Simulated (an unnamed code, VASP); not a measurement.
One calculation of Cd, two programs

```
Cd
1.0
    -4.46830    2.57978    5.61765
     4.46830   -2.57978    5.61765
     1.48944    2.57978   -5.61765
Cd
8
Direct
  0.45833 0.29167 0.50000
  0.95833 0.79167 0.50000
  0.95833 0.29167 0.00000
  0.45833 0.79167 0.00000
  0.54167 0.70833 0.50000
  0.04167 0.20833 0.50000
  0.04167 0.70833 0.00000
  0.54167 0.20833 0.00000
```

Alike in both runs: task electric field gradients; functional PBEsol; k mesh 4 × 4 × 4; occupations fermi-dirac, width 0.05 eV; no spin polarisation.

```csv
,VASP,unnamed code
version,VASP 6.6.1,unnamed code
potentials or method,"VASP PAW PBE potentials, release 64 (Cd)","plane-wave PAW, scalar-relativistic"
plane-wave cutoff (eV),400,420
valence electrons in the cell,96,160
```

```csv
,VASP,unnamed code,unnamed code less VASP
size of Vzz on the site where it differs most (V/Å²),75.4,68.4,-7.06
```

VASP's potentials were made for PBE, not for PBEsol, and the unnamed code warns of the same on its side. VASP's potentials hold 96 valence electrons a cell and the unnamed code's 160, so a difference there can come from the potentials and not from the codes.

The k mesh is coarse, so the values compare programs but aren't converged.

Time and hardware:

|  | VASP | unnamed code |
| --- | --- | --- |
| wall time | not given | 25 s |
| run on | 1 core | 4 threads |
| processor | Intel Xeon Platinum 8488C (Sapphire Rapids) | Arm Neoverse V1 |
| launch command | `mpirun -np 1 vasp_std > vasp.out` | `dft run input.yaml --threads 4 --pin off --max-ram 14336MiB --backend cpu --events-out ev --progress --plain --runs-dir out` |

Each time is that of a single run on a host shared with other jobs, which can slow it. A time includes anything else that the run computed. The unnamed code was a development build.
